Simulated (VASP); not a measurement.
# BeCd2S3 (P6mm) in VASP: relaxation of cell and atoms with PBE

Aim: the relaxation of cell and atoms of BeCd2S3 with PBE.

Program: VASP 6.6.1. These are calculated values, not measurements. Logs are shortened: lines on timing, memory, paths and dates and some standing lists are left out, and cuts for length are marked.

**1. The cell of the first run**

The structure is hexagonal, space group P6mm (No. 183). Conventional cell: a = 5.775 Å, b = 5.775 Å, c = 4.056 Å, α = 90.00°, β = 90.00°, γ = 120.00°. Within 4.4 Å of Be (site symmetry 6mm) lie 6 Cd at 3.35 Å and 12 S at 3.37 to 3.70 Å and 2 Be at 4.06 Å. Cd (site symmetry 3m) has 6 S at 2.61 to 2.64 Å and 3 Cd at 3.33 Å and 3 Be at 3.35 Å within 3.4 Å. Within 3.4 Å of S (site symmetry 2mm) lie 4 Cd at 2.61 to 2.64 Å and 4 S at 2.89 Å and 2 Be at 3.37 Å.

The cell was generated, and may not be a known phase.

**2. Relaxation of cell and atoms, PBE**

File INCAR:

```
PREC = Accurate
ENCUT = 600
EDIFF = 1E-7
ISMEAR = 0
SIGMA = 0.15
LREAL = F
LASPH = T
NELM = 120
ALGO = Normal
ISIF = 3
LWAVE = F
LCHARG = F
GGA = PE
IBRION = 2
NSW = 36
EDIFFG = -0.08
GGA_COMPAT = F
NELMIN = 4
```

File KPOINTS:

```
Automatic mesh
0
Gamma
  3 3 3
```

File POSCAR:

```
BeCd2S3
1.0
    5.7748099000      0.0000000000      0.0000000000
   -2.8874049500      5.0011320700      0.0000000000
    0.0000000000      0.0000000000      4.0560506400
Be Cd S
1 2 3
Direct
    0.0000000000      0.0000000000      0.8888130200
    0.6666666700      0.3333333300      0.9631379800
    0.3333333300      0.6666666700      0.9631379800
    0.5000000000      0.5000000000      0.4595159900
    0.5000000000      0.0000000000      0.4595159900
    0.0000000000      0.5000000000      0.4595159900
```

Potentials or basis: VASP PAW PBE potentials, release 64 (Be, Cd, S).

Command:

```console
$ cat potpaw_PBE.64/Be/POTCAR potpaw_PBE.64/Cd/POTCAR potpaw_PBE.64/S/POTCAR > POTCAR
$ mpirun -np 1 vasp_std > vasp.out
```

OUTCAR:

```text
PREC = Accurate
   ENCUT = 600
   EDIFF = 1E-7
   ISMEAR = 0
   LREAL = F
   LASPH = T
   NELM = 120
   ISIF = 3
   GGA = PE
   IBRION = 2
   NSW = 36
   EDIFFG = -0.08
   NELMIN = 4

 ion  position               nearest neighbor table
   1  0.000  0.000  0.889-
   2  0.667  0.333  0.963-   5 2.61   6 2.61   4 2.61   5 2.64   6 2.64   4 2.64   3 3.33   3 3.33
                             3 3.33
   3  0.333  0.667  0.963-   5 2.61   6 2.61   4 2.61   5 2.64   6 2.64   4 2.64   2 3.33   2 3.33
                             2 3.33
   4  0.500  0.500  0.460-   2 2.61   3 2.61   2 2.64   3 2.64
   5  0.500  0.000  0.460-   2 2.61   3 2.61   2 2.64   3 2.64
   6  0.000  0.500  0.460-   2 2.61   3 2.61   2 2.64   3 2.64

  LATTYP: Found a hexagonal cell.
 ALAT       =     5.7748099000
 C/A-ratio  =     0.7023695516

  Lattice vectors:

 A1 = (   5.7748099000,   0.0000000000,   0.0000000000)
 A2 = (  -2.8874049500,   5.0011320700,   0.0000000000)
 A3 = (   0.0000000000,   0.0000000000,   4.0560506400)

Analysis of symmetry for initial positions (statically):
=====================================================================
 Subroutine PRICEL returns:
 Original cell was already a primitive cell.

 Routine SETGRP: Setting up the symmetry group for a
 hexagonal supercell.

 Subroutine GETGRP returns: Found 12 space group operations
 (whereof 12 operations were pure point group operations)
 out of a pool of 24 trial point group operations.

The static configuration has the point symmetry C_6v.

Analysis of symmetry for dynamics (positions and initial velocities):
=====================================================================
 Subroutine PRICEL returns:
 Original cell was already a primitive cell.

 Routine SETGRP: Setting up the symmetry group for a
 hexagonal supercell.

 Subroutine GETGRP returns: Found 12 space group operations
 (whereof 12 operations were pure point group operations)
 out of a pool of 24 trial point group operations.

The dynamic configuration has the point symmetry C_6v.

 Subroutine INISYM returns: Found 12 space group operations
 (whereof 12 operations are pure point group operations),
 and found     1 'primitive' translations

----------------------------------------------------------------------------------------

                                     Primitive cell

  volume of cell :     117.1411

  direct lattice vectors                    reciprocal lattice vectors
     5.774809900  0.000000000  0.000000000     0.173165873  0.099977364  0.000000000
    -2.887404950  5.001132070  0.000000000     0.000000000  0.199954727  0.000000000
     0.000000000  0.000000000  4.056050640     0.000000000  0.000000000  0.246545245

  length of vectors
     5.774809900  5.774809895  4.056050640     0.199954727  0.199954727  0.246545245

  position of ions in fractional coordinates (direct lattice)
     0.000000000  0.000000000  0.888813020
     0.666666670  0.333333330  0.963137980
     0.333333330  0.666666670  0.963137980
     0.500000000  0.500000000  0.459515990
     0.500000000  0.000000000  0.459515990
     0.000000000  0.500000000  0.459515990

  ion indices of the primitive-cell ions
   primitive index   ion index
                 1           1
                 2           2
                 3           3
                 4           4
                 5           5
                 6           6

----------------------------------------------------------------------------------------

 KPOINTS: Automatic mesh

Automatic generation of k-mesh.
 Grid dimensions read from file:
 generate k-points for:    3    3    3

 Generating k-lattice:

  Cartesian coordinates                     Fractional coordinates (reciprocal lattice)
     0.057721958  0.033325788  0.000000000     0.333333333  0.000000000  0.000000000
     0.000000000  0.066651576  0.000000000     0.000000000  0.333333333  0.000000000
     0.000000000  0.000000000  0.082181748     0.000000000  0.000000000  0.333333333

  Length of vectors
     0.066651576  0.066651576  0.082181748

  Shift w.r.t. Gamma in fractional coordinates (k-lattice)
     0.000000000  0.000000000  0.000000000

 Subroutine IBZKPT returns following result:
 ===========================================

 Found      6 irreducible k-points:

 Following reciprocal coordinates:
            Coordinates               Weight
  0.000000  0.000000  0.000000      1.000000
  0.333333  0.000000  0.000000      6.000000
  0.333333  0.333333  0.000000      2.000000
  0.000000  0.000000  0.333333      2.000000
  0.333333  0.000000  0.333333     12.000000
  0.333333  0.333333  0.333333      4.000000
   k-points           NKPTS =      6   k-points in BZ     NKDIM =      6   number of bands    NBANDS=     26
   number of dos      NEDOS =    301   number of ions     NIONS =      6
   total plane-waves  NPLWV =  73728
   dimension x,y,z NGX =    48 NGY =   48 NGZ =   32
   dimension x,y,z NGXF=    96 NGYF=   96 NGZF=   64
   ions per type =               1   2   3
   NGX,Y,Z   is equivalent  to a cutoff of  13.82, 13.82, 13.12 a.u.
   NGXF,Y,Z  is equivalent  to a cutoff of  27.64, 27.64, 26.23 a.u.
 SYSTEM =  unknown system
   PREC   = accura    normal or accurate (medium, high low for compatibility)
   ISTART =      0    job   : 0-new  1-cont  2-samecut
   ICHARG =      2    charge: 1-file 2-atom 10-const
   ISPIN  =      1    spin polarized calculation?
   LNONCOLLINEAR =      F non collinear calculations
   LSORBIT =      F    spin-orbit coupling
   LASPH  =      T    aspherical Exc in radial PAW
   ENCUT  =  600.0 eV  44.10 Ry    6.64 a.u.  11.53 11.53  8.10*2*pi/ulx,y,z
   NELM   =    120;   NELMIN=  4; NELMDL= -5     # of ELM steps
   EDIFF  = 0.1E-06   stopping-criterion for ELM
   LREAL  =      F    real-space projection
   EDIFFG = -.8E-01   stopping-criterion for IOM
   NSW    =     36    number of steps for IOM
   IBRION =      2    ionic relax: 0-MD 1-quasi-New 2-CG
   NFREE  =      1    steps in history (QN), initial steepest desc. (CG)
   ISIF   =      3    stress and relaxation
   ISYM   =      2    0-nonsym 1-usesym 2-fastsym
   POTIM  = 0.5000    time-step for ionic-motion
   TEBEG  =    0.0;   TEEND  =   0.0 temperature during run
   PSTRESS=    0.0 pullay stress
   NELECT =      44.0000    total number of electrons
   NUPDOWN=      -1.0000    fix difference up-down
   EMIN   =  10.00;   EMAX   =-10.00  energy-range for DOS
   EFERMI =   0.00;   METHOD = LEGACY
   ISMEAR =     0;   SIGMA  =   0.15  broadening in eV -4-tet -1-fermi 0-gaus
   EFERMI_NEDOS =   21; number of points for ismear=-14 and -15
   IALGO  =     38    algorithm
   IMIX   =      4    mixing-type and parameters
     AMIX     =   0.40;   BMIX     =  1.00
     AMIX_MAG =   1.60;   BMIX_MAG =  1.00
  volume/ion in A,a.u.               =      19.52       131.75
  Fermi-wavevector in a.u.,A,eV,Ry     =   1.181198  2.232140 18.983230  1.395228
  Thomas-Fermi vector in A             =   2.317476
   LORBIT       =      0    0 simple, 1 ext, 2 COOP (PROOUT), +10 PAW based schemes
   GGA     = PE    functional components
   LHFCALC =     F    Hartree Fock is set to
   AEXX    =    0.0000 exact exchange contribution
   IVDW    =     0    specifies the selected vdW correction
   LEPSILON=     F    determine dielectric tensor
   LRPA    =     F    only Hartree local field effects (RPA)
 conjugate gradient relaxation of ions
 non-spin polarized calculation
 Gauss-broadening in eV      SIGMA  =   0.15
  energy-cutoff  :      600.00
  volume of cell :      117.14
 maximum number of plane-waves:      3922
 NGX is ok and might be reduce to    48

--------------------------------------- Ionic step        1  -------------------------------------------

 number of electron      44.0000007 magnetization

 Free energy of the ion-electron system (eV)
  ---------------------------------------------------
  ext. energy  EPLUGINS =         0.00000000
  ---------------------------------------------------
  free energy    TOTEN  =       -12.98309258 eV

  energy without entropy =      -12.96136554  energy(sigma->0) =      -12.97222906

 E-fermi :   3.9264     XC(G=0): -10.0352

 val. band max:        3.9195321748   @ k =   0.3333   0.3333   0.0000
 cond. band min:       4.0426328200   @ k =   0.0000   0.0000   0.0000
 fundamental gap:      0.1231006452
 Fermi energy:         3.9263747469

 k-point     1 :       0.0000    0.0000    0.0000
  band No.  band energies     occupation
      1     -10.9113      2.00000
      2      -8.2423      2.00000
      3      -8.2423      2.00000
      4      -5.7275      2.00000
      5      -5.2747      2.00000
      6      -5.2747      2.00000
[... 276 lines left out ...]
  FREE ENERGIE OF THE ION-ELECTRON SYSTEM (eV)
  ---------------------------------------------------
  free  energy   TOTEN  =       -13.4944242808 eV

  energy  without entropy=      -13.4737031212  energy(sigma->0) =      -13.48406370

[... ionic steps 4 to 16 ...]

--------------------------------------- Ionic step       17  -------------------------------------------

 number of electron      43.9999949 magnetization

------------------------ aborting loop because EDIFF is reached ----------------------------------------

  FORCE on cell =-STRESS in cart. coord.  units (eV):
  Direction    XX          YY          ZZ          XY          YZ          ZX
  --------------------------------------------------------------------------------------
  -------------------------------------------------------------------------------------
  Total        0.6745815      0.6745815     -0.7956863      0.0000000     -0.0000000      0.0000000
  in kB        7.0323771      7.0323771     -8.2948715      0.0000000     -0.0000000      0.0000000
  external PRESSURE =       1.9232942 kB  Pullay stress =       0.0000000 kB
[... 65 lines left out ...]
  energy  without entropy=      -15.4410367849  energy(sigma->0) =      -15.46435963

--------------------------------------- Ionic step       19  -------------------------------------------

 number of electron      43.9999988 magnetization

 Free energy of the ion-electron system (eV)
  ---------------------------------------------------
  ext. energy  EPLUGINS =         0.00000000
  ---------------------------------------------------
  free energy    TOTEN  =       -15.49242917 eV

  energy without entropy =      -15.44219576  energy(sigma->0) =      -15.46731246

 E-fermi :   1.1710     XC(G=0):  -8.4504

 val. band max:        1.1618293414   @ k =   0.3333   0.3333   0.3333
 cond. band min:       1.1988233523   @ k =   0.3333   0.0000   0.0000
 fundamental gap:      0.0369940110
 Fermi energy:         1.1710165422

 k-point     1 :       0.0000    0.0000    0.0000
  band No.  band energies     occupation
      1     -12.5036      2.00000
      2     -12.0977      2.00000
      3     -12.0977      2.00000
      4      -8.8813      2.00000
      5      -8.8054      2.00000
      6      -7.6295      2.00000
[... 196 lines left out ...]
  FREE ENERGIE OF THE ION-ELECTRON SYSTEM (eV)
  ---------------------------------------------------
  free  energy   TOTEN  =       -15.4924291665 eV

  energy  without entropy=      -15.4421957629  energy(sigma->0) =      -15.46731246

 reached required accuracy - stopping structural energy minimisation
```

Run time: 15 min. Hardware: 1 thread of Intel Xeon 8259CL, shared host; peak memory 0.28 GiB.

Results:

```yaml
Free_energy: -15.4924 eV
Relaxed_volume: 25.96 Å³/atom
Relaxed_cell: a = 8.177 Å, b = 8.177 Å, c = 2.690 Å, α = 90.00°, β = 90.00°, γ = 120.00°
Space_group_after_relaxing_to_0.1_Å: P6mm (No. 183)
Pressure_after_relaxing: 0.0 GPa
Largest_force_after_relaxing: 0.024 eV/Å
Band_gap_on_the_k_mesh: zero (bands 22 and 23 overlap by 3.12 eV)
```

Forces on the atoms (eV/Å):
```
Be   0.000  0.000 -0.024
Cd   0.000  0.000  0.006
Cd   0.000  0.000  0.006
S    0.000  0.000  0.004
S    0.000  0.000  0.004
S    0.000  0.000  0.004
```

Final structure:
```xyz
6
Lattice="8.1769 0.0000 0.0000 -4.0884 7.0814 0.0000 0.0000 0.0000 2.6904" Properties=species:S:1:pos:R:3 pbc="T T T"
Be    0.0000    0.0000    2.3623
Cd    4.0884    2.3605    2.5884
Cd    0.0000    4.7209    2.5884
S     2.0442    3.5407    1.2479
S     4.0884    0.0000    1.2479
S    -2.0442    3.5407    1.2479
```

Levels at points of the mesh, in eV from the Fermi level:
```
           k point  band 18  band 19  band 20  band 21  band 22  band 23  band 24  band 25  band 26
(0.00, 0.00, 0.00)    -1.95    -1.95    -1.76    -1.46     2.73     2.73     2.79     3.09     3.09
```

Caveat: the k points lie up to 0.78 Å⁻¹ apart in the final cell, too coarse for converged energies and pressures of a metal; the volume moved by over 15 % at a fixed basis, so the end points are rough.

The gap in the log of VASP goes by the Fermi energy; the results here count the filled bands.